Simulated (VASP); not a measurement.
Set up this calculation in VASP 6.6.1, as the native input.

```yaml
Task: single point
Functional: PBE
Potentials_or_basis: VASP PAW PBE potentials, release 64 (Re)
Cutoff: 520 eV
k_mesh: 15 × 15 × 15
Occupations: fermi-dirac, width 0.05 eV
Spin: no spin polarisation
Dipole_correction: no
Further_INCAR_settings: ALGO = Normal; EDIFF = 1e-07; NBANDS = 10
```

The structure of Re lies in POSCAR:

```
Re
1.0
   -1.5875627827      1.5875627827      1.5875627827
    1.5875627827     -1.5875627827      1.5875627827
    1.5875627827      1.5875627827     -1.5875627827
Re
1
Direct
    0.0000000000      0.0000000000      0.0000000000
```

This cell differs from its parent crystal: volume scaled by 1.06.

One way to write it, as run:

INCAR

```
PREC = Accurate ; ENCUT = 520
EDIFF = 1E-7 ; ISMEAR = -1
SIGMA = 0.05 ; LREAL = False
LASPH = True ; NELM = 60
ALGO = Normal ; ISIF = 2
LWAVE = False ; LCHARG = True
GGA = PE ; LELF = True
LVHAR = True ; NBANDS = 10
```

KPOINTS

```
Automatic mesh
0
Gamma
  15 15 15
```

Potentials or basis: VASP PAW PBE potentials, release 64 (Re).

Command:

```sh
$ cat potpaw_PBE.64/Re/POTCAR > POTCAR
$ mpirun -np 1 vasp_std > vasp.out
```

It gave:

```json
{
 "Pressure": "-18.7 GPa"
}
```

It took 7.4 s on 1 thread of Intel(R) Xeon(R) 6975P-C (Granite Rapids) (shared host), peak memory 0.13 GiB.
